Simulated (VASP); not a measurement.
Here is a VASP 6.6.1 calculation.

File INCAR:

```
ALGO = Normal
EDIFF = 1E-6
ENCUT = 600
GGA = PE
GGA_COMPAT = False
ISIF = 2
ISMEAR = 0
LASPH = True
LCHARG = True
LELF = True
LREAL = False
LVHAR = True
LWAVE = False
NBANDS = 10
NELM = 120
PREC = Accurate
SIGMA = 0.05
```

KPOINTS

```
k-points
0
Gamma
  18 18 18
```

File POSCAR:

```
Os
1.0
    0.0000000000      1.9476326857      1.9476326857
    1.9476326857      0.0000000000      1.9476326857
    1.9476326857      1.9476326857      0.0000000000
Os
1
Direct
    0.0000000000      0.0000000000      0.0000000000
```

Potentials or basis: VASP PAW PBE potentials, release 64 (Os).

Run with:

```sh
$ cat potpaw_PBE.64/Os/POTCAR > POTCAR
$ mpirun -np 1 vasp_std > vasp.out
```

**Question.** Predict the pressure.

**Answer.** -11.3 GPa.

**Question.** Estimate the band gap on the k mesh.

**Answer.** Zero (bands 4 and 5 overlap by 3.53 eV).

Caveat: the cell stands under tension; spin-orbit coupling is left out, which moves the levels of the heavy elements.

Run time: the PBE single point behind this needed 12 s of wall time on one MPI rank of Intel Xeon Platinum 8375C (Ice Lake). The host was shared with other jobs, which can slow a run.
